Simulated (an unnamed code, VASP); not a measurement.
**Si2Ge in VASP and in the unnamed code**

```
Si Ge
1.0
     2.83392   -2.47347   -0.01541
     2.83392    2.47347   -0.01541
    -1.71501    0.00000    7.14303
Si Ge
4 2
Direct
  0.39540 0.39540 0.62884
  0.69963 0.69963 0.96032
  0.30037 0.30037 0.03968
  0.60460 0.60460 0.37116
  0.03308 0.03308 0.28989
  0.96692 0.96692 0.71011
```

Alike in both runs: functional PBE; k mesh 10 × 10 × 6; occupations gaussian, width 0.1 eV; no spin polarisation.

The unnamed code relaxed the structure, and its values are those at the end. VASP's run is a single point on that final structure, the one shown.

```csv
,VASP,unnamed code
version,VASP 6.6.1,unnamed code
potentials or method,"VASP PAW PBE potentials, release 64 (Si, Ge_d)","scalar-relativistic, plane waves, PAW"
plane-wave cutoff (eV),520,420
valence electrons in the cell,44,44
```

|  | VASP | unnamed code | unnamed code less VASP |
| --- | --- | --- | --- |
| gap on the k mesh at the Fermi level (eV) | none | none | - |
| pressure (GPa) | -0.2 | 0.0 | +0.16 |

A gap of «none» marks a metal or a gap that the smearing closes.

How long it took:

|  | VASP | unnamed code |
| --- | --- | --- |
| wall time | not given | 247 s |
| run on | 1 core | 1 thread |
| processor | Intel Xeon 6975P-C (Granite Rapids) | Arm Neoverse V2 |
| launch command | `mpirun -np 1 vasp_std > vasp.out` | `dft run input.yaml --threads 1 --pin off --max-ram 2560MiB --backend cpu --events-out ev --progress --plain --runs-dir out` |

Each run was timed once on a host shared with other jobs, which can slow it. The unnamed code's time covers its whole relaxation, of 9 steps. The unnamed code was a development build.
